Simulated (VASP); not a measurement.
# MnAs (P6_3/mmc) in VASP: single point with PBE

Aim: the single point of MnAs with PBE.

All numbers are computed with VASP 6.6.1; they aren't measurements. Logs are shortened: lines on timing, memory, paths and dates and some standing lists are left out, and cuts for length are marked.

### 1 The cell of the first run

It takes space group P6_3/mmc (No. 194, hexagonal). The conventional cell has a = 3.710 Å, b = 3.710 Å, c = 5.691 Å, α = 90.00°, β = 90.00°, γ = 120.00°. Within 3.4 Å of Mn (site symmetry -3m) lie 6 As at 2.57 Å and 2 Mn at 2.85 Å. Within 3.4 Å of As (site symmetry -6m2) lie 6 Mn at 2.57 Å.

### 2 Single point, PBE, collinear spin, ferromagnetic start

Contents of INCAR:

```
PREC = Accurate
ENCUT = 500
EDIFF = 1E-6
ISMEAR = 0
SIGMA = 0.1
LREAL = F
LASPH = T
NELM = 200
ALGO = Normal
ISIF = 2
LWAVE = F
LCHARG = F
ISPIN = 2
MAGMOM = 3.5 3.5 0 0
LORBIT = 11
LMAXMIX = 4
GGA = PE
NBANDS = 30
GGA_COMPAT = F
```

Contents of KPOINTS:

```
Automatic mesh
0
Gamma
  6 6 4
```

Contents of POSCAR:

```
MnAs
1.0
    3.7100000000      0.0000000000      0.0000000000
   -1.8550000000      3.2129542480      0.0000000000
    0.0000000000      0.0000000000      5.6910000000
Mn As
2 2
Direct
    0.0000000000      0.0000000000      0.0000000000
    0.0000000000      0.0000000000      0.5000000000
    0.3333333330      0.6666666670      0.2500000000
    0.6666666670      0.3333333330      0.7500000000
```

Potentials or basis: VASP PAW PBE potentials, release 64 (Mn_pv, As).

Command:

```sh
$ cat potpaw_PBE.64/Mn_pv/POTCAR potpaw_PBE.64/As/POTCAR > POTCAR
$ mpirun -np 1 vasp_std > vasp.out
```

OUTCAR:

```text
PREC = Accurate
   ENCUT = 500
   EDIFF = 1E-6
   ISMEAR = 0
   LREAL = F
   LASPH = T
   NELM = 200
   ISIF = 2
   ISPIN = 2
   LORBIT = 11
   GGA = PE

 ion  position               nearest neighbor table
   1  0.000  0.000  0.000-   3 2.57   4 2.57   3 2.57   4 2.57   4 2.57   3 2.57   2 2.85   2 2.85

   2  0.000  0.000  0.500-   3 2.57   4 2.57   3 2.57   4 2.57   4 2.57   3 2.57   1 2.85   1 2.85

   3  0.333  0.667  0.250-   1 2.57   2 2.57   1 2.57   2 2.57   1 2.57   2 2.57
   4  0.667  0.333  0.750-   1 2.57   2 2.57   1 2.57   2 2.57   1 2.57   2 2.57

  LATTYP: Found a hexagonal cell.
 ALAT       =     3.7100000000
 C/A-ratio  =     1.5339622642

  Lattice vectors:

 A1 = (   3.7100000000,   0.0000000000,   0.0000000000)
 A2 = (  -1.8550000000,   3.2129542480,   0.0000000000)
 A3 = (   0.0000000000,   0.0000000000,   5.6910000000)

Analysis of symmetry for initial positions (statically):
=====================================================================
 Subroutine PRICEL returns:
 Original cell was already a primitive cell.

 Routine SETGRP: Setting up the symmetry group for a
 hexagonal supercell.

 Subroutine GETGRP returns: Found 24 space group operations
 (whereof 12 operations were pure point group operations)
 out of a pool of 24 trial point group operations.

The static configuration has the point symmetry D_3d.
 The point group associated with its full space group is D_6h.

Analysis of symmetry for dynamics (positions and initial velocities):
=====================================================================
 Subroutine PRICEL returns:
 Original cell was already a primitive cell.

 Routine SETGRP: Setting up the symmetry group for a
 hexagonal supercell.

 Subroutine GETGRP returns: Found 24 space group operations
 (whereof 12 operations were pure point group operations)
 out of a pool of 24 trial point group operations.

The dynamic configuration has the point symmetry D_3d.
 The point group associated with its full space group is D_6h.

Analysis of structural, dynamic, and magnetic symmetry:
=====================================================================
 Subroutine PRICEL returns:
 Original cell was already a primitive cell.

 Routine SETGRP: Setting up the symmetry group for a
 hexagonal supercell.

 Subroutine GETGRP returns: Found 24 space group operations
 (whereof 12 operations were pure point group operations)
 out of a pool of 24 trial point group operations.

The overall configuration has the point symmetry D_3d.
 The point group associated with its full space group is D_6h.

 Subroutine INISYM returns: Found 24 space group operations
 (whereof 12 operations are pure point group operations),
 and found     1 'primitive' translations

----------------------------------------------------------------------------------------

                                     Primitive cell

  volume of cell :      67.8371

  direct lattice vectors                    reciprocal lattice vectors
     3.710000000  0.000000000  0.000000000     0.269541779  0.155620019  0.000000000
    -1.855000000  3.212954248  0.000000000     0.000000000  0.311240037  0.000000000
     0.000000000  0.000000000  5.691000000     0.000000000  0.000000000  0.175716043

  length of vectors
     3.710000000  3.710000000  5.691000000     0.311240037  0.311240037  0.175716043

  position of ions in fractional coordinates (direct lattice)
     0.000000000  0.000000000  0.000000000
     0.000000000  0.000000000  0.500000000
     0.333333333  0.666666667  0.250000000
     0.666666667  0.333333333  0.750000000

  ion indices of the primitive-cell ions
   primitive index   ion index
                 1           1
                 2           2
                 3           3
                 4           4

----------------------------------------------------------------------------------------

 KPOINTS: Automatic mesh

Automatic generation of k-mesh.
 Grid dimensions read from file:
 generate k-points for:    6    6    4

 Generating k-lattice:

  Cartesian coordinates                     Fractional coordinates (reciprocal lattice)
     0.044923630  0.025936670  0.000000000     0.166666667  0.000000000  0.000000000
     0.000000000  0.051873340  0.000000000     0.000000000  0.166666667  0.000000000
     0.000000000  0.000000000  0.043929011     0.000000000  0.000000000  0.250000000

  Length of vectors
     0.051873340  0.051873340  0.043929011

  Shift w.r.t. Gamma in fractional coordinates (k-lattice)
     0.000000000  0.000000000  0.000000000

 Subroutine IBZKPT returns following result:
 ===========================================

 Found     21 irreducible k-points:

 Following reciprocal coordinates:
            Coordinates               Weight
  0.000000  0.000000  0.000000      1.000000
  0.166667  0.000000  0.000000      6.000000
  0.333333 -0.000000  0.000000      6.000000
  0.500000  0.000000  0.000000      3.000000
  0.166667  0.166667  0.000000      6.000000
  0.333333  0.166667  0.000000     12.000000
[... 13 lines left out ...]
  0.333333  0.166667  0.500000     12.000000
  0.333333  0.333333  0.500000      2.000000
   k-points           NKPTS =     21   k-points in BZ     NKDIM =     21   number of bands    NBANDS=     30
   number of dos      NEDOS =    301   number of ions     NIONS =      4
   total plane-waves  NPLWV =  32928
   dimension x,y,z NGX =    28 NGY =   28 NGZ =   42
   dimension x,y,z NGXF=    56 NGYF=   56 NGZF=   84
   ions per type =               2   2
   NGX,Y,Z   is equivalent  to a cutoff of  12.55, 12.55, 12.27 a.u.
   NGXF,Y,Z  is equivalent  to a cutoff of  25.09, 25.09, 24.54 a.u.
 SYSTEM =  unknown system
   PREC   = accura    normal or accurate (medium, high low for compatibility)
   ISTART =      0    job   : 0-new  1-cont  2-samecut
   ICHARG =      2    charge: 1-file 2-atom 10-const
   ISPIN  =      2    spin polarized calculation?
   LNONCOLLINEAR =      F non collinear calculations
   LSORBIT =      F    spin-orbit coupling
   LASPH  =      T    aspherical Exc in radial PAW
   ENCUT  =  500.0 eV  36.75 Ry    6.06 a.u.   6.76  6.76 10.38*2*pi/ulx,y,z
   NELM   =    200;   NELMIN=  2; NELMDL= -5     # of ELM steps
   EDIFF  = 0.1E-05   stopping-criterion for ELM
   LREAL  =      F    real-space projection
   EDIFFG = 0.1E-04   stopping-criterion for IOM
   NSW    =      0    number of steps for IOM
   IBRION =     -1    ionic relax: 0-MD 1-quasi-New 2-CG
   NFREE  =      0    steps in history (QN), initial steepest desc. (CG)
   ISIF   =      2    stress and relaxation
   ISYM   =      2    0-nonsym 1-usesym 2-fastsym
   POTIM  = 0.5000    time-step for ionic-motion
   TEBEG  =    0.0;   TEEND  =   0.0 temperature during run
   PSTRESS=    0.0 pullay stress
   NELECT =      36.0000    total number of electrons
   NUPDOWN=      -1.0000    fix difference up-down
   EMIN   =  10.00;   EMAX   =-10.00  energy-range for DOS
   EFERMI =   0.00;   METHOD = LEGACY
   ISMEAR =     0;   SIGMA  =   0.10  broadening in eV -4-tet -1-fermi 0-gaus
   EFERMI_NEDOS =   21; number of points for ismear=-14 and -15
   IALGO  =     38    algorithm
   IMIX   =      4    mixing-type and parameters
     AMIX     =   0.40;   BMIX     =  1.00
     AMIX_MAG =   1.60;   BMIX_MAG =  1.00
  volume/ion in A,a.u.               =      16.96       114.45
  Fermi-wavevector in a.u.,A,eV,Ry     =   1.325419  2.504679 23.901852  1.756737
  Thomas-Fermi vector in A             =   2.454882
   LORBIT       =     11    0 simple, 1 ext, 2 COOP (PROOUT), +10 PAW based schemes
   GGA     = PE    functional components
   LHFCALC =     F    Hartree Fock is set to
   AEXX    =    0.0000 exact exchange contribution
   IVDW    =     0    specifies the selected vdW correction
   LEPSILON=     F    determine dielectric tensor
   LRPA    =     F    only Hartree local field effects (RPA)
 spin polarized calculation
 Gauss-broadening in eV      SIGMA  =   0.10
  energy-cutoff  :      500.00
  volume of cell :       67.84
 maximum number of plane-waves:      1752
 NGX is ok and might be reduce to    28

 number of electron      35.9999987 magnetization       6.2461593

 Free energy of the ion-electron system (eV)
  ---------------------------------------------------
  ext. energy  EPLUGINS =         0.00000000
  ---------------------------------------------------
  free energy    TOTEN  =       -28.24053089 eV

  energy without entropy =      -28.22860311  energy(sigma->0) =      -28.23456700

 E-fermi :   6.8499     XC(G=0): -11.1668

 val. band max:        6.8427632398   @ k =   0.0000   0.0000   0.2500
 cond. band min:       6.9116098310   @ k =   0.3333   0.1667   0.0000
 fundamental gap:      0.0688465912
 Fermi energy:         6.8498939792

 spin component 1

 k-point     1 :       0.0000    0.0000    0.0000
  band No.  band energies     occupation
      1     -43.1339      1.00000
      2     -43.1339      1.00000
      3     -43.1246      1.00000
      4     -43.1246      1.00000
      5     -42.9285      1.00000
      6     -42.8320      1.00000
[... 682 lines left out ...]
     29      16.3119      0.00000
     30      16.3119      0.00000
 Fermi energy:         6.8498939792

 spin component 2

 k-point     1 :       0.0000    0.0000    0.0000
  band No.  band energies     occupation
      1     -39.6970      1.00000
      2     -39.6970      1.00000
      3     -39.6906      1.00000
      4     -39.6856      1.00000
      5     -39.6856      1.00000
      6     -39.5774      1.00000
[... 682 lines left out ...]
     29      16.7271      0.00000
     30      16.7271      0.00000

------------------------ aborting loop because EDIFF is reached ----------------------------------------

  FORCE on cell =-STRESS in cart. coord.  units (eV):
  Direction    XX          YY          ZZ          XY          YZ          ZX
  --------------------------------------------------------------------------------------
  -------------------------------------------------------------------------------------
  Total       -1.1761742     -1.1761742     -2.1532450      0.0000000      0.0000000     -0.0000000
  in kB      -27.7789088    -27.7789088    -50.8553914      0.0000000      0.0000000     -0.0000000
  external PRESSURE =     -35.4710697 kB  Pullay stress =       0.0000000 kB

 VOLUME and BASIS-vectors are now :
 -----------------------------------------------------------------------------
  energy-cutoff  :      500.00
  volume of cell :       67.84
      direct lattice vectors                 reciprocal lattice vectors
     3.710000000  0.000000000  0.000000000     0.269541779  0.155620019  0.000000000
    -1.855000000  3.212954248  0.000000000     0.000000000  0.311240037  0.000000000
     0.000000000  0.000000000  5.691000000     0.000000000  0.000000000  0.175716043

 POSITION                                       TOTAL-FORCE (eV/Angst)
 -----------------------------------------------------------------------------------
      0.00000      0.00000      0.00000         0.000000      0.000000      0.000000
      0.00000      0.00000      2.84550         0.000000      0.000000      0.000000
     -0.00000      2.14197      1.42275         0.000000     -0.000000     -0.000000
      1.85500      1.07098      4.26825        -0.000000      0.000000      0.000000
 -----------------------------------------------------------------------------------
    total drift:                                0.000000     -0.000000      0.000000

  FREE ENERGIE OF THE ION-ELECTRON SYSTEM (eV)
  ---------------------------------------------------
  free  energy   TOTEN  =       -28.2405308877 eV

  energy  without entropy=      -28.2286031115  energy(sigma->0) =      -28.23456700

 total charge

# of ion       s       p       d       tot
------------------------------------------
    1        0.280   6.239   5.058  11.577
    2        0.280   6.239   5.058  11.577
    3        1.227   1.508   0.049   2.785
    4        1.227   1.508   0.049   2.785
--------------------------------------------------
tot          3.014  15.495  10.214  28.722

 magnetization (x)

# of ion       s       p       d       tot
------------------------------------------
    1        0.037   0.024   3.131   3.192
    2        0.037   0.024   3.131   3.192
    3        0.010  -0.144   0.007  -0.126
    4        0.010  -0.144   0.007  -0.126
--------------------------------------------------
tot          0.094  -0.241   6.278   6.131
```

It took 1.7 min on 1 thread of Intel Xeon 8481C, shared host; peak memory 0.23 GiB.

Results:

| Item | Value |
| --- | --- |
| Free energy | -28.2405 eV |
| Pressure | -3.5 GPa |
| Net moment | 6.25 μB per cell |
| Site moments | Mn +3.19; As -0.13 μB |
| Valence electrons inside the program's atomic spheres | Mn 11.58; As 2.79 |

Levels at points of the mesh, in eV from the Fermi level:
Spin up:
```
           k point  band 17  band 18  band 19  band 20  band 21  band 22  band 23  band 24  band 25  band 26
(0.00, 0.00, 0.00)    -1.87    -1.87    -0.51     0.54     0.54     1.47     2.82     2.82     3.80     5.02
(0.50, 0.00, 0.00)    -2.18    -2.13    -2.11    -1.91    -1.66    -0.59     1.03     3.12     4.72     4.81
(0.00, 0.00, 0.50)    -2.57    -2.57    -1.06    -1.06     2.01     2.01     2.01     2.01     5.47     5.47
(0.50, 0.00, 0.50)    -2.30    -2.30    -1.95    -1.95     0.45     0.45     1.28     1.28     4.05     4.05
```
Spin down:
```
           k point  band 11  band 12  band 13  band 14  band 15  band 16  band 17  band 18  band 19  band 20
(0.00, 0.00, 0.00)    -2.86    -1.16    -0.16    -0.16    -0.02    -0.02     0.49     0.49     1.24     1.24
(0.50, 0.00, 0.00)    -3.33    -3.17    -2.73    -2.07    -1.33     0.63     0.72     0.76     0.81     1.35
(0.00, 0.00, 0.50)    -2.02    -2.02    -2.02    -2.02     0.38     0.38     0.38     0.38     0.71     0.71
(0.50, 0.00, 0.50)    -2.43    -2.43    -2.36    -2.36    -0.10    -0.10     0.92     0.92     1.04     1.04
```

Caveat: the cell stands under tension; the run started ferromagnetic, and an antiferromagnetic order may lie lower in energy.
